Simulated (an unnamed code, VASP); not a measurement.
Ga4As3P in VASP and in the unnamed code

File INCAR:

```
ALGO     = Normal         # electronic algorithm
EDIFF    = 1E-6           # SCF threshold, eV
ENCUT    = 520            # plane-wave cutoff, eV
GGA      = PE             # functional
GGA_COMPAT= False        
ISIF     = 2              # what is computed and relaxed
ISMEAR   = -1             # smearing method
KPAR     = 4            
LASPH    = True           # aspherical terms in the spheres
LCHARG   = False          # write CHGCAR
LORBIT   = 11             # projections on sites
LORBMOM  = True         
LREAL    = False          # projectors in reciprocal space
LSORBIT  = True           # spin-orbit coupling
LWAVE    = False          # write WAVECAR
MAGMOM   = 0 0 0 0 0 0 0 0 0 0 0 0 0 0 0 0 0 0 0 0 0 0 0 0 # initial moments
NBANDS   = 90             # bands
NELM     = 150            # most SCF steps
PREC     = Accurate       # precision mode
SIGMA    = 0.02           # smearing width, eV
```

File KPOINTS:

```
k-points
0
Gamma
  6 6 6
```

Contents of POSCAR:

```
Ga4As3P
1.0
   -2.8058871120      2.8058871120      5.6106343001
    2.8058871120     -2.8058871120      5.6106343001
    2.8058871120      2.8058871120     -5.6106343001
P Ga As
1 4 3
Direct
    0.0000000000      0.0000000000      0.0000000000
    0.6333247871      0.6333247871      0.5123560538
    0.8790312667      0.3666752129      0.0000000000
    0.1209687333      0.1209687333      0.4876439462
    0.3666752129      0.8790312667      0.0000000000
    0.2500000000      0.7500000000      0.5000000000
    0.5000000000      0.5000000000      0.0000000000
    0.7500000000      0.2500000000      0.5000000000
```

Input for the unnamed code:

```yaml
crystal:
  lattice:
    - [-2.805887112, 2.805887112, 5.6106343001]
    - [2.805887112, -2.805887112, 5.6106343001]
    - [2.805887112, 2.805887112, -5.6106343001]
  atoms:
    - { symbol: P, position: [0.0, 0.0, 0.0] }
    - { symbol: Ga, position: [0.6333247871, 0.6333247871, 0.5123560538] }
    - { symbol: As, position: [0.25, 0.75, 0.5] }
    - { symbol: Ga, position: [0.8790312667, 0.3666752129, 0.0] }
    - { symbol: As, position: [0.5, 0.5, 0.0] }
    - { symbol: Ga, position: [0.1209687333, 0.1209687333, 0.4876439462] }
    - { symbol: As, position: [0.75, 0.25, 0.5] }
    - { symbol: Ga, position: [0.3666752129, 0.8790312667, 0.0] }
kpoints:
  mp_grid: { grid: [6, 6, 6] }
  band_path:
    path:
      - [0.0, 0.0, 0.0]
      - [0.0, 0.0, 0.5]
      - [0.25, 0.25, 0.25]
      - [0.0, 0.5, 0.0]
      - [0.5, 0.5, -0.5]
      - [0.3125253991, 0.6874746009, -0.3125253991]
      - [-0.3125253991, 0.3125253991, 0.3125253991]
      - [-0.1250507982, 0.1250507982, 0.5]
      - [0.5, 0.5, -0.1250507982]
    npoints: 1
hamiltonian:
  xc: pbe
scf:
  occupations: { method: fermi_dirac, width: 0.02 }
  n_extra_bands: 12
magnetization:
  noncollinear: true
  spin_orbit: true
output:
  forces: true
  stress: true
  eigenvalues: true
  write_density: true
  write_potential: true
  elf: true
  volumetric_format: npy
```

Alike in both runs: task single point; functional PBE; k mesh 6 × 6 × 6; occupations fermi-dirac, width 0.02 eV; non-collinear spin, spin-orbit coupling.

|  | VASP | unnamed code |
| --- | --- | --- |
| version | VASP 6.6.1 | unnamed code |
| potentials or method | VASP PAW PBE potentials, release 64 (P, Ga_d, As) | plane waves, PAW |
| plane-wave cutoff (eV) | 520 | 420 |
| valence electrons in the cell | 72 | 102 |

|  | VASP | unnamed code | unnamed code less VASP |
| --- | --- | --- | --- |
| pressure (GPa) | 2.8 | 2.7 | -0.14 |
| rms of the force components (eV/Å) | 0.026 | 0.019 | -0.0066 |

VASP's potentials hold 72 valence electrons a cell and the unnamed code's 102, so a difference there can come from the potentials and not from the codes.

Time and hardware:

- unnamed code: 16 s of wall time on 1 NVIDIA H100 GPU, with 2 threads of an AMD EPYC 7R13 (Zen 3).

Each time is that of a single run on a shared host, so it is rough. A time includes anything else that the run computed. The unnamed code was a development build.
